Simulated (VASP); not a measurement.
# B32P32H (a cell with a defect) in VASP: single point with PBEsol

Aim: the single point of B32P32H (a cell with a defect) with PBEsol.

Everything below comes from runs of VASP 6.6.1. Logs are shortened: lines on timing, memory, paths and dates and some standing lists are left out, and cuts for length are marked.

## 1. The cell of the first run

The cell holds a defect, 65 atoms: a = 9.040 Å, b = 9.040 Å, c = 9.040 Å, α = 90.00°, β = 90.00°, γ = 90.00°.

## 2. Single point, PBEsol

File INCAR:

```
SYSTEM = B32P32H
ALGO = Normal
EDIFF = 1E-6
ENCUT = 420
GGA = PS
GGA_COMPAT = .False.
ISIF = 2
ISMEAR = -1
LASPH = .True.
LCHARG = .True.
LELF = .True.
LREAL = Auto
LVHAR = .True.
LWAVE = .False.
NBANDS = 166
NELECT = 256.0
NELM = 120
PREC = Accurate
SIGMA = 0.05
```

File KPOINTS:

```
k-points
0
Gamma
  1 1 1
  0 0 0
```

File POSCAR:

```
B32P32H
1.0
    9.0403780000      0.0000000000      0.0000000000
    0.0000000000      9.0403780000      0.0000000000
    0.0000000000      0.0000000000      9.0403780000
B P H
32 32 1
Direct
    0.9984370000      0.9996150000      0.9989670000
    0.9981030000      0.0002940000      0.4995260000
    0.9979100000      0.5001460000      0.9998670000
    0.9987620000      0.4999660000      0.4993360000
    0.4971880000      0.9977100000      0.9970280000
    0.4983380000      0.9994240000      0.4989730000
    0.4983160000      0.4996300000      0.9987890000
    0.4824190000      0.5166320000      0.5159610000
    0.2481710000      0.2496650000      0.9991560000
    0.2491860000      0.2506500000      0.4985760000
    0.2481530000      0.7498700000      0.9993650000
    0.2447090000      0.7533450000      0.5004790000
    0.7491660000      0.2490240000      0.9976720000
    0.7508710000      0.2473010000      0.5012270000
    0.7478250000      0.7496080000      0.9992680000
    0.7490170000      0.7504560000      0.4983590000
    0.2481300000      0.9998290000      0.2490340000
    0.2481950000      0.9999460000      0.7492080000
    0.2492020000      0.4990980000      0.2499630000
    0.2443770000      0.5012770000      0.7529960000
    0.7492130000      0.9982470000      0.2483880000
    0.7477800000      0.0000050000      0.7489440000
    0.7504990000      0.5021950000      0.2468850000
    0.7490700000      0.4988870000      0.7498410000
    0.9993410000      0.2496160000      0.2489800000
    0.9990310000      0.2494880000      0.7487490000
    0.9990360000      0.7493690000      0.2488730000
    0.9973840000      0.7505210000      0.7498610000
    0.4994020000      0.2426840000      0.2420300000
    0.4983530000      0.2505280000      0.7496480000
    0.4983520000      0.7503930000      0.2497460000
    0.4974910000      0.7497340000      0.7491110000
    0.1240490000      0.1247380000      0.1240530000
    0.1244010000      0.1251800000      0.6239530000
    0.1243790000      0.6245450000      0.1245980000
    0.1221470000      0.6261750000      0.6254920000
    0.6259680000      0.1199420000      0.1193290000
    0.6222610000      0.1248770000      0.6244610000
    0.6221950000      0.6252830000      0.1241170000
    0.6271030000      0.6267410000      0.6262390000
    0.3745450000      0.3747050000      0.1236110000
    0.3679660000      0.3758490000      0.6310600000
    0.3733140000      0.8748510000      0.1244300000
    0.3732010000      0.8756970000      0.6246060000
    0.8749440000      0.3737530000      0.1232200000
    0.8748580000      0.3755830000      0.6247930000
    0.8744650000      0.8739420000      0.1239780000
    0.8734250000      0.8757020000      0.6247060000
    0.3745310000      0.1242480000      0.3740850000
    0.3733470000      0.1251020000      0.8741110000
    0.3683870000      0.6312730000      0.3749480000
    0.3731480000      0.6252990000      0.8751340000
    0.8752470000      0.1235940000      0.3730780000
    0.8744400000      0.1246480000      0.8733260000
    0.8748260000      0.6255050000      0.3750420000
    0.8734540000      0.6253050000      0.8750460000
    0.1238920000      0.3752380000      0.3746150000
    0.1218870000      0.3751260000      0.8761730000
    0.1220680000      0.8766180000      0.3745050000
    0.1236200000      0.8752140000      0.8745760000
    0.6416180000      0.3566680000      0.3561030000
    0.6238660000      0.3749970000      0.8746010000
    0.6238690000      0.8752050000      0.3743640000
    0.6235020000      0.8743510000      0.8736740000
    0.4991580000      0.4117990000      0.4179740000
```

Potentials or basis: VASP PAW PBE potentials, release 64 (B, P, H).

On the command line:

```sh
> cat potpaw_PBE.64/B/POTCAR potpaw_PBE.64/P/POTCAR potpaw_PBE.64/H/POTCAR > POTCAR
> mpirun -np 1 vasp_gam > vasp.out
```

OUTCAR:

```text
SYSTEM = B32P32H
   EDIFF = 1E-6
   ENCUT = 420
   GGA = PS
   ISIF = 2
   ISMEAR = -1
   LASPH = .True.
   LREAL = Auto
   NELECT = 256.0
   NELM = 120
   PREC = Accurate

 ion  position               nearest neighbor table
   1  0.998  1.000  0.999-  60 1.95  47 1.96  54 1.96  33 1.96
   2  0.998  0.000  0.500-  53 1.94  59 1.95  48 1.95  34 1.96
   3  0.998  0.500  1.000-  58 1.95  45 1.95  56 1.95  35 1.96
   4  0.999  0.500  0.499-  46 1.95  55 1.95  57 1.96  36 1.96
   5  0.497  0.998  0.997-  64 1.95  37 1.95  43 1.95  50 1.95
   6  0.498  0.999  0.499-  49 1.95  63 1.95  44 1.95  38 1.96
   7  0.498  0.500  0.999-  41 1.95  62 1.95  52 1.95  39 1.96
   8  0.482  0.517  0.516-  65 1.31  40 1.92  51 1.94  42 1.94  61 2.50
   9  0.248  0.250  0.999-  33 1.95  58 1.96  50 1.96  41 1.96
  10  0.249  0.251  0.499-  57 1.95  34 1.96  49 1.96  42 1.97
  11  0.248  0.750  0.999-  52 1.95  35 1.95  60 1.96  43 1.96
  12  0.245  0.753  0.500-  51 1.94  59 1.94  36 1.96  44 1.96
  13  0.749  0.249  0.998-  54 1.95  37 1.95  62 1.95  45 1.96
  14  0.751  0.247  0.501-  61 1.92  38 1.95  46 1.96  53 1.96
[... 44 lines left out ...]
  59  0.122  0.877  0.375-  12 1.94   2 1.95  17 1.96  27 1.96
  60  0.124  0.875  0.875-   1 1.95  11 1.96  18 1.96  28 1.96
  61  0.642  0.357  0.356-  65 1.49  14 1.92  23 1.92  29 1.94   8 2.50
  62  0.624  0.375  0.875-  24 1.95  13 1.95   7 1.95  30 1.96
  63  0.624  0.875  0.374-  16 1.95   6 1.95  21 1.95  31 1.96
  64  0.624  0.874  0.874-   5 1.95  15 1.96  22 1.96  32 1.96
  65  0.499  0.412  0.418-   8 1.31  61 1.49

  LATTYP: Found a simple cubic cell.
 ALAT       =     9.0403780000

  Lattice vectors:

 A1 = (   9.0403780000,   0.0000000000,   0.0000000000)
 A2 = (   0.0000000000,   9.0403780000,   0.0000000000)
 A3 = (   0.0000000000,   0.0000000000,   9.0403780000)

Analysis of symmetry for initial positions (statically):
=====================================================================
 Subroutine PRICEL returns:
 Original cell was already a primitive cell.

 Routine SETGRP: Setting up the symmetry group for a
 simple cubic supercell.

 Subroutine GETGRP returns: Found  1 space group operations
 (whereof  1 operations were pure point group operations)
 out of a pool of 48 trial point group operations.

The static configuration has the point symmetry C_1 .

Analysis of symmetry for dynamics (positions and initial velocities):
=====================================================================
 Subroutine PRICEL returns:
 Original cell was already a primitive cell.

 Routine SETGRP: Setting up the symmetry group for a
 simple cubic supercell.

 Subroutine GETGRP returns: Found  1 space group operations
 (whereof  1 operations were pure point group operations)
 out of a pool of 48 trial point group operations.

The dynamic configuration has the point symmetry C_1 .

 Subroutine INISYM returns: Found  1 space group operations
 (whereof  1 operations are pure point group operations),
 and found     1 'primitive' translations

----------------------------------------------------------------------------------------

                                     Primitive cell

  volume of cell :     738.8559

  direct lattice vectors                    reciprocal lattice vectors
     9.040378000  0.000000000  0.000000000     0.110614844  0.000000000  0.000000000
     0.000000000  9.040378000  0.000000000     0.000000000  0.110614844  0.000000000
     0.000000000  0.000000000  9.040378000     0.000000000  0.000000000  0.110614844

  length of vectors
     9.040378000  9.040378000  9.040378000     0.110614844  0.110614844  0.110614844

  position of ions in fractional coordinates (direct lattice)
     0.998437000  0.999615000  0.998967000
     0.998103000  0.000294000  0.499526000
     0.997910000  0.500146000  0.999867000
     0.998762000  0.499966000  0.499336000
     0.497188000  0.997710000  0.997028000
     0.498338000  0.999424000  0.498973000
[... 57 lines left out ...]
     0.623502000  0.874351000  0.873674000
     0.499158000  0.411799000  0.417974000

  ion indices of the primitive-cell ions
   primitive index   ion index
                 1           1
                 2           2
                 3           3
                 4           4
                 5           5
                 6           6
[... 57 lines left out ...]
                64          64
                65          65

----------------------------------------------------------------------------------------

 KPOINTS: k-points

Automatic generation of k-mesh.
 Grid dimensions read from file:
 generate k-points for:    1    1    1

 Generating k-lattice:

  Cartesian coordinates                     Fractional coordinates (reciprocal lattice)
     0.110614844  0.000000000  0.000000000     1.000000000  0.000000000  0.000000000
     0.000000000  0.110614844  0.000000000     0.000000000  1.000000000  0.000000000
     0.000000000  0.000000000  0.110614844     0.000000000  0.000000000  1.000000000

  Length of vectors
     0.110614844  0.110614844  0.110614844

  Shift w.r.t. Gamma in fractional coordinates (k-lattice)
     0.000000000  0.000000000  0.000000000

 Subroutine IBZKPT returns following result:
 ===========================================

 Found      1 irreducible k-points:

 Following reciprocal coordinates:
            Coordinates               Weight
  0.000000  0.000000  0.000000      1.000000
   k-points           NKPTS =      1   k-points in BZ     NKDIM =      1   number of bands    NBANDS=    166
   number of dos      NEDOS =    301   number of ions     NIONS =     65
   total plane-waves  NPLWV = 216000
   dimension x,y,z NGX =    60 NGY =   60 NGZ =   60
   dimension x,y,z NGXF=   120 NGYF=  120 NGZF=  120
   ions per type =              32  32   1
   NGX,Y,Z   is equivalent  to a cutoff of  11.03, 11.03, 11.03 a.u.
   NGXF,Y,Z  is equivalent  to a cutoff of  22.07, 22.07, 22.07 a.u.
 SYSTEM =  B32P32H
   PREC   = accura    normal or accurate (medium, high low for compatibility)
   ISTART =      0    job   : 0-new  1-cont  2-samecut
   ICHARG =      2    charge: 1-file 2-atom 10-const
   ISPIN  =      1    spin polarized calculation?
   LNONCOLLINEAR =      F non collinear calculations
   LSORBIT =      F    spin-orbit coupling
   LASPH  =      T    aspherical Exc in radial PAW
   ENCUT  =  420.0 eV  30.87 Ry    5.56 a.u.  15.11 15.11 15.11*2*pi/ulx,y,z
   NELM   =    120;   NELMIN=  2; NELMDL= -5     # of ELM steps
   EDIFF  = 0.1E-05   stopping-criterion for ELM
   LREAL  =      T    real-space projection
   EDIFFG = 0.1E-04   stopping-criterion for IOM
   NSW    =      0    number of steps for IOM
[... 5 lines left out ...]
   TEBEG  =    0.0;   TEEND  =   0.0 temperature during run
   PSTRESS=    0.0 pullay stress
   NELECT =     256.0000    total number of electrons
   NUPDOWN=      -1.0000    fix difference up-down
   EMIN   =  10.00;   EMAX   =-10.00  energy-range for DOS
   EFERMI =   0.00;   METHOD = LEGACY
   ISMEAR =    -1;   SIGMA  =   0.05  broadening in eV -4-tet -1-fermi 0-gaus
   EFERMI_NEDOS =   21; number of points for ismear=-14 and -15
   IALGO  =     38    algorithm
   IMIX   =      4    mixing-type and parameters
     AMIX     =   0.40;   BMIX     =  1.00
     AMIX_MAG =   1.60;   BMIX_MAG =  1.00
  volume/ion in A,a.u.               =      11.37        76.71
  Fermi-wavevector in a.u.,A,eV,Ry     =   1.149833  2.172870 17.988490  1.322117
  Thomas-Fermi vector in A             =   2.286501
   LORBIT       =      0    0 simple, 1 ext, 2 COOP (PROOUT), +10 PAW based schemes
   GGA     = PS    functional components
   LHFCALC =     F    Hartree Fock is set to
   AEXX    =    0.0000 exact exchange contribution
   IVDW    =     0    specifies the selected vdW correction
   LEPSILON=     F    determine dielectric tensor
   LRPA    =     F    only Hartree local field effects (RPA)
 non-spin polarized calculation
  energy-cutoff  :      420.00
  volume of cell :      738.86
 maximum number of plane-waves:      7206
   NGX = 31   NGY = 31   NGZ = 31

 number of electron     256.0000069 magnetization

 Free energy of the ion-electron system (eV)
  ---------------------------------------------------
  ext. energy  EPLUGINS =         0.00000000
  ---------------------------------------------------
  free energy    TOTEN  =      -439.52585213 eV

  energy without entropy =     -439.51912955  energy(sigma->0) =     -439.52249084

 E-fermi :   7.9113     XC(G=0): -11.0745

 val. band max:        7.6217626388   @ k =   0.0000   0.0000   0.0000
 cond. band min:       8.1763537556   @ k =   0.0000   0.0000   0.0000
 fundamental gap:      0.5545911168
 Fermi energy:         7.9113271542

 k-point     1 :       0.0000    0.0000    0.0000
  band No.  band energies     occupation
      1      -8.1022      2.00000
      2      -6.9141      2.00000
      3      -6.6159      2.00000
      4      -6.4988      2.00000
      5      -6.4939      2.00000
      6      -6.4893      2.00000
[... 132 lines left out ...]
    139       9.3180      0.00000
    140       9.3820      0.00000
 [bands above 140 left out]

------------------------ aborting loop because EDIFF is reached ----------------------------------------

  FORCE on cell =-STRESS in cart. coord.  units (eV):
  Direction    XX          YY          ZZ          XY          YZ          ZX
  --------------------------------------------------------------------------------------
  -------------------------------------------------------------------------------------
  Total        2.8237072      2.4826438      2.6312870     -3.1081565      1.1536734     -3.1502507
  in kB        6.1230877      5.3835064      5.7058328     -6.7399037      2.5016912     -6.8311832
  external PRESSURE =       5.7374756 kB  Pullay stress =       0.0000000 kB

 VOLUME and BASIS-vectors are now :
 -----------------------------------------------------------------------------
  energy-cutoff  :      420.00
  volume of cell :      738.86
      direct lattice vectors                 reciprocal lattice vectors
     9.040378000  0.000000000  0.000000000     0.110614844  0.000000000  0.000000000
     0.000000000  9.040378000  0.000000000     0.000000000  0.110614844  0.000000000
     0.000000000  0.000000000  9.040378000     0.000000000  0.000000000  0.110614844

 POSITION                                       TOTAL-FORCE (eV/Angst)
 -----------------------------------------------------------------------------------
      9.02625      9.03690      9.03104         0.036126      0.051105      0.052799
      9.02323      0.00266      4.51590         0.008848      0.074381      0.051996
      9.02148      4.52151      9.03918         0.007827      0.045264      0.077448
      9.02919      4.51988      4.51419         0.027076      0.052951      0.055706
      4.49477      9.01968      9.01351         0.095558      0.063988      0.067188
      4.50516      9.03517      4.51090         0.038442      0.056422      0.055763
[... 57 lines left out ...]
      5.63669      7.90446      7.89834        -0.128263     -0.066855     -0.066279
      4.51258      3.72282      3.77864        -0.165286      0.224288      0.224190
 -----------------------------------------------------------------------------------
    total drift:                               -0.016554     -0.005465     -0.014287

  FREE ENERGIE OF THE ION-ELECTRON SYSTEM (eV)
  ---------------------------------------------------
  free  energy   TOTEN  =      -439.5258521284 eV

  energy  without entropy=     -439.5191295513  energy(sigma->0) =     -439.52249084
```

It took 2.3 min on 1 thread of Intel Xeon (Emerald Rapids), shared host; peak memory 0.47 GiB.

Results:

* Free energy: -439.5259 eV
* Largest force: 0.431 eV/Å

Forces on the atoms (eV/Å):
```
B    0.036  0.051  0.053
B    0.009  0.074  0.052
B    0.008  0.045  0.077
B    0.027  0.053  0.056
B    0.096  0.064  0.067
B    0.038  0.056  0.056
B    0.038  0.053  0.058
B   -0.110 -0.301 -0.288
B    0.052  0.117  0.052
B    0.054  0.120  0.063
B    0.073  0.076  0.059
B    0.067  0.071  0.027
B    0.055  0.089  0.048
B   -0.004  0.128 -0.003
B    0.056  0.070  0.044
B    0.037  0.045  0.028
B    0.049  0.052  0.115
B    0.072  0.057  0.074
B    0.053  0.058  0.117
B    0.066  0.022  0.072
B    0.055  0.045  0.088
B    0.053  0.043  0.070
B   -0.007 -0.006  0.129
B    0.036  0.025  0.046
B    0.057  0.063  0.059
B    0.068  0.092  0.053
B    0.067  0.054  0.087
B    0.064  0.050  0.048
B    0.151  0.074  0.067
B    0.048  0.087  0.048
B    0.047  0.048  0.085
B    0.141  0.036  0.034
P   -0.032 -0.067 -0.068
P    0.002 -0.074 -0.047
P    0.002 -0.044 -0.074
P   -0.040 -0.069 -0.072
P   -0.032 -0.077 -0.077
P   -0.023 -0.077 -0.066
P   -0.022 -0.063 -0.080
P    0.035  0.053  0.052
P   -0.033 -0.074 -0.033
P   -0.099 -0.101  0.022
P   -0.051 -0.070 -0.064
P   -0.049 -0.064 -0.031
P   -0.038 -0.099 -0.059
P   -0.061 -0.100 -0.037
P   -0.048 -0.075 -0.054
P   -0.040 -0.075 -0.043
P   -0.029 -0.032 -0.073
P   -0.049 -0.065 -0.074
P   -0.090  0.017 -0.104
P   -0.047 -0.030 -0.066
P   -0.039 -0.061 -0.100
P   -0.045 -0.053 -0.075
P   -0.059 -0.038 -0.100
P   -0.038 -0.042 -0.078
P   -0.075 -0.044 -0.043
P   -0.085 -0.097 -0.041
P   -0.082 -0.044 -0.096
P   -0.073 -0.052 -0.051
P    0.131 -0.063 -0.073
P   -0.076 -0.050 -0.041
P   -0.077 -0.042 -0.050
P   -0.128 -0.067 -0.066
H   -0.165  0.224  0.224
```

Levels at points of the mesh, in eV from the Fermi level:
| k point | band 126 | band 127 | band 128 | band 129 | band 130 | band 131 |
| --- | --- | --- | --- | --- | --- | --- |
| (0.00, 0.00, 0.00) | -0.35 | -0.34 | -0.29 | 0.27 | 0.90 | 0.90 |

Caveat: the k points lie up to 0.70 Å⁻¹ apart; the cell carries a net charge on a neutralising background, which shifts energy and pressure; the cell is charged against a uniform background, so pressure and absolute levels hang on convention; the PAW data sets were made with another functional, which shifts forces and pressure a little.
